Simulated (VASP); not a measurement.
# H27C12N in VASP: notebook, part 2 of 3

VASP 6.6.1. The steps go on from the part before.

### 3 Single point, r2SCAN+D3(BJ)

The input, POSCAR:

```
H27C12N
1.0
    8.8378360000      0.0000000000      0.0000000000
    0.0000000000      8.8378360000      0.0000000000
    0.0000000000      0.0000000000      8.8378360000
N H C
1 27 12
Direct
    0.3324456349      0.0415146875      0.2802835445
    0.4179190472     -0.0096743139      0.2212306270
    0.2423557079      0.0688403813      0.2289021883
    0.3582438054      0.1409055339      0.3379673486
   -0.0226073442      0.1426367269      0.7889374729
    0.1467893272      0.0653779952      0.8729059919
    0.1170082812      0.1281761734      0.5339202945
    0.2853073988      0.0776094963      0.6330508962
    0.7477056601      0.7920038344      0.1742734307
    0.7024457118      0.8674521682      0.3481282070
    0.4936163106      0.6358796429      0.1992342922
    0.4700698225      0.7375674317      0.3765627694
    0.0830633200      0.6387423347      0.7183432686
    0.0637373221      0.4684857243      0.6122426350
    0.1692722065      0.7739903750      0.4843832812
    0.1466761773      0.6097420228      0.3610499222
    0.5127499537      0.5789652580      0.7240347071
    0.4703753272      0.4030058942      0.7716821177
    0.7410298177      0.5052481173      0.5606915539
    0.7113053467      0.3055159657      0.6173796391
    0.8858729671      0.3048936414      0.0940614875
    0.9838268101      0.2902973081      0.2761988342
    0.8424121018      0.0413902227      0.0887094986
    0.9196029435     -0.0030211015      0.2677239089
    0.6034848350      0.8884188392      0.9300579916
    0.5985288706      1.0522145919      0.7872741698
    0.7872515399      0.7388686552      0.7655041347
    0.7880775339      0.8892222033      0.6258658794
    0.0926471141      0.1160465073      0.7750313538
    0.1602202168      0.1022195931      0.6416955463
    0.6573554884      0.7961677497      0.2603578523
    0.5316233521      0.7152769072      0.2758367546
    0.1064400833      0.5774037898      0.6062230618
    0.1346257161      0.6559298000      0.4751955117
    0.5404829870      0.4688704339      0.6949665054
    0.6632279667      0.4241196601      0.6139172530
    0.9178038606      0.2414278790      0.1891639537
    0.9027096678      0.0910630159      0.1839930046
    0.6465609907      0.9454576890      0.8165799863
    0.7510322663      0.8631411581      0.7368659025
```

The input, INCAR.step1:

```
SYSTEM = H27C12N
PREC = Accurate
ENCUT = 520
ISMEAR = -1
SIGMA = 0.02
LREAL = Auto
LASPH = .True.
NELM = 60
NBANDS = 66
GGA = PE
ALGO = Normal
EDIFF = 1E-4
LWAVE = .True.
LCHARG = .False.
```

The input, INCAR.step2:

```
SYSTEM = H27C12N
PREC = Accurate
ENCUT = 520
EDIFF = 1E-6
ISMEAR = -1
SIGMA = 0.02
LREAL = Auto
LASPH = .True.
NELM = 60
ALGO = Normal
ISIF = 2
LWAVE = .False.
LCHARG = .True.
METAGGA = R2SCAN
LMIXTAU = .True.
IVDW = 12
VDW_S6 = 1.0
VDW_S8 = 0.78981345
VDW_A1 = 0.49484001
VDW_A2 = 5.73083694
LELF = .True.
LVHAR = .True.
NBANDS = 66
ISTART = 1
```

The input, KPOINTS:

```
Automatic mesh
0
Gamma
  1 1 1
  0 0 0
```

Potentials or basis: VASP PAW PBE potentials, release 64 (N, H, C).

Command:

```
$ cat potpaw_PBE.64/N/POTCAR potpaw_PBE.64/H/POTCAR potpaw_PBE.64/C/POTCAR > POTCAR
$ cp INCAR.step1 INCAR
$ mpirun -np 1 vasp_gam > vasp.out
$ cp INCAR.step2 INCAR
$ mpirun -np 1 vasp_gam > vasp.out
```

OUTCAR:

```text
SYSTEM = H27C12N
   PREC = Accurate
   ENCUT = 520
   EDIFF = 1E-6
   ISMEAR = -1
   LREAL = Auto
   LASPH = .True.
   NELM = 60
   ISIF = 2
   METAGGA = R2SCAN
   IVDW = 12
   ISTART = 1
 IVDW          = 12

 ion  position               nearest neighbor table
   1  0.332  0.042  0.280-   3 0.95   2 1.02   4 1.04
   2  0.418  0.990  0.221-   1 1.02
   3  0.242  0.069  0.229-   1 0.95
   4  0.358  0.141  0.338-   1 1.04
[... 344 lines left out ...]
  -------------------------------------------------------------------------------------
  Total      -3.97579    -3.93239    -3.80157     3.61898     0.94942     7.62857
  in kB      -9.22775    -9.12702    -8.82339     8.39961     2.20360    17.70581
  external pressure =       -9.06 kB  Pullay stress =        0.00 kB

 VOLUME and BASIS-vectors are now :
 -----------------------------------------------------------------------------
  energy-cutoff  :      520.00
  volume of cell :      690.30
      direct lattice vectors                 reciprocal lattice vectors
     8.837836000  0.000000000  0.000000000     0.113149871  0.000000000  0.000000000
     0.000000000  8.837836000  0.000000000     0.000000000  0.113149871  0.000000000
     0.000000000  0.000000000  8.837836000     0.000000000  0.000000000  0.113149871

 POSITION                                       TOTAL-FORCE (eV/Angst)
 -----------------------------------------------------------------------------------
      2.93810      0.36690      2.47710         2.556897      0.268141      2.807097
      3.69350      8.75234      1.95520        -0.564492      0.772274      0.190581
      2.14190      0.60840      2.02300        -2.711116      0.229568     -2.382764
      3.16610      1.24530      2.98690         0.649560     -1.225626     -0.602906
      8.63804      1.26060      6.97250        -1.184118      0.399673     -0.005697
      1.29730      0.57780      7.71460         0.196087      0.554058      0.232872
[... 32 lines left out ...]
      5.71420      8.35580      7.21680         1.109566     -3.552238      1.568570
      6.63750      7.62830      6.51230        -1.536113     -1.396613      1.473821
 -----------------------------------------------------------------------------------
    total drift:                               -0.008442     -0.006268     -0.017381

  FREE ENERGIE OF THE ION-ELECTRON SYSTEM (eV)
  ---------------------------------------------------
  free  energy   TOTEN  =      -220.5899733193 eV

  energy  without entropy=     -220.5899733193  energy(sigma->0) =     -220.58997332
```

OSZICAR.step1:

```text
N       E                     dE             d eps       ncg     rms          rms(c)
DAV:   1     0.509517446781E+03    0.50952E+03   -0.34861E+04   140   0.100E+03
DAV:   2    -0.141154969136E+03   -0.65067E+03   -0.61707E+03   166   0.228E+02
DAV:   3    -0.232688829742E+03   -0.91534E+02   -0.90881E+02   168   0.854E+01
DAV:   4    -0.235872299428E+03   -0.31835E+01   -0.31761E+01   168   0.195E+01
DAV:   5    -0.235956881456E+03   -0.84582E-01   -0.84533E-01   176   0.299E+00    0.256E+01
DAV:   6    -0.213909731928E+03    0.22047E+02   -0.38024E+01   144   0.175E+01    0.129E+01
DAV:   7    -0.210165996353E+03    0.37437E+01   -0.99753E+00   166   0.904E+00    0.635E+00
DAV:   8    -0.209631696622E+03    0.53430E+00   -0.88107E-01   160   0.298E+00    0.964E-01
DAV:   9    -0.209610523206E+03    0.21173E-01   -0.13487E-01   168   0.110E+00    0.444E-01
DAV:  10    -0.209622404091E+03   -0.11881E-01   -0.14293E-02   152   0.454E-01    0.204E-01
DAV:  11    -0.209625244140E+03   -0.28400E-02   -0.82188E-03   136   0.330E-01    0.894E-02
DAV:  12    -0.209626652008E+03   -0.14079E-02   -0.17765E-03   152   0.161E-01    0.610E-02
DAV:  13    -0.209627151374E+03   -0.49937E-03   -0.75983E-04   136   0.109E-01    0.274E-02
DAV:  14    -0.209627144931E+03    0.64439E-05   -0.13386E-04   104   0.581E-02
   1 F= -.20962714E+03 E0= -.20962714E+03  d E =-.457517E-11
```

It took 4.7 min on 1 thread of Intel Xeon Platinum 8559C (Emerald Rapids), shared host; peak memory 0.78 GiB.

What came out:

| Property | Result |
| --- | --- |
| Free energy | -220.5900 eV |
| Pressure | -0.9 GPa |
| Largest force | 4.039 eV/Å |
| Band gap on the k mesh | 4.60 eV |
| Dispersion energy per atom | -0.014 eV |

Forces in eV/Å, atoms in the order of the input:
```
N    2.557  0.268  2.807
H   -0.564  0.772  0.191
H   -2.711  0.230 -2.383
H    0.650 -1.226 -0.603
H   -1.184  0.400 -0.006
H    0.196  0.554  0.233
H   -0.962  0.463 -0.954
H   -1.267 -0.220  0.318
H   -0.945 -0.527 -0.302
H   -0.587  0.427  0.605
H   -0.704 -1.332 -1.423
H   -0.765 -0.174  0.585
H    0.885 -0.464 -1.541
H   -0.233 -2.118 -0.323
H   -0.212 -0.019 -0.048
H   -0.236 -0.308  0.425
H   -0.128  2.380 -0.647
H    0.219 -1.080 -0.542
H   -0.569 -0.108  0.033
H   -0.993  1.050 -0.251
H   -0.387  0.893 -0.877
H    0.198  0.806  0.842
H    0.025  0.194 -0.262
H    0.595  1.493 -0.185
H    0.713  1.338 -2.025
H   -0.013  0.538 -0.345
H   -0.701  2.275  0.120
H    0.413  0.798 -0.783
C    0.822 -1.351 -0.268
C    2.384  0.127  0.682
C    1.494 -0.225 -0.371
C    1.504  1.728  0.914
C   -0.662  3.579 -0.527
C    0.445 -0.637  1.994
C    1.643 -1.871  0.063
C   -0.159 -0.377  1.315
C    0.836 -2.271  0.530
C   -1.169 -1.057 -0.033
C    1.110 -3.552  1.569
C   -1.536 -1.397  1.474
```

Levels at points of the mesh, in eV from the valence-band top:
| k point | band 37 | band 38 | band 39 | band 40 | band 41 | band 42 | band 43 | band 44 |
| --- | --- | --- | --- | --- | --- | --- | --- | --- |
| (0.00, 0.00, 0.00) | -0.91 | -0.76 | -0.65 | 0.00 | 4.60 | 4.76 | 4.83 | 4.87 |

Caveat: the k points lie up to 0.71 Å⁻¹ apart; the atoms stand as in a frame of molecular dynamics; the PAW data sets were made with another functional, which shifts forces and pressure a little.

[end of part 2 of 3]
